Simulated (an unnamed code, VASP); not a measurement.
## One calculation of Bi4C, two programs

```
Bi C
1.0
     3.41409    0.00000    0.00000
     0.00000    3.41409    0.00000
     0.00000    0.00000   12.10197
Bi C
4 1
Direct
  0.50000 0.50000 0.00000
  0.00000 0.00000 0.77934
  0.00000 0.00000 0.22066
  0.00000 0.00000 0.50000
  0.50000 0.50000 0.50000
```

Alike in both runs: functional PBE; k mesh 10 × 10 × 4; occupations gaussian, width 0.1 eV; no spin polarisation.

The unnamed code relaxed the structure, and its values are those at the end. VASP's run is a single point on that final structure, the one shown.

|  | VASP | unnamed code |
| --- | --- | --- |
| version | VASP 6.6.1 | unnamed code |
| potentials or method | VASP PAW PBE potentials, release 64 (Bi_d, C) | scalar-relativistic, plane waves, PAW |
| plane-wave cutoff (eV) | 520 | 420 |
| valence electrons in the cell | 64 | 64 |

|  | VASP | unnamed code | unnamed code less VASP |
| --- | --- | --- | --- |
| gap on the k mesh at the Fermi level (eV) | none | none | - |
| pressure (GPa) | 0.0 | 0.0 | +0.03 |

A gap of «none» marks a metal or a gap that the smearing closes.

Spin-orbit coupling is off throughout.

How long it took:

|  | unnamed code | VASP |
| --- | --- | --- |
| wall time | 269 s | not given |
| run on | 1 thread | 1 core |
| processor | Arm Neoverse V2 | virtual AMD Turin |
| launch command | `dft run input.yaml --threads 1 --pin off --max-ram 2560MiB --backend cpu --events-out ev --progress --plain --runs-dir out` | `mpirun -np 1 vasp_std > vasp.out` |

Each run was timed once on a shared host, so it is rough. The unnamed code's time covers its whole relaxation, of 14 steps. The unnamed code was a development build.
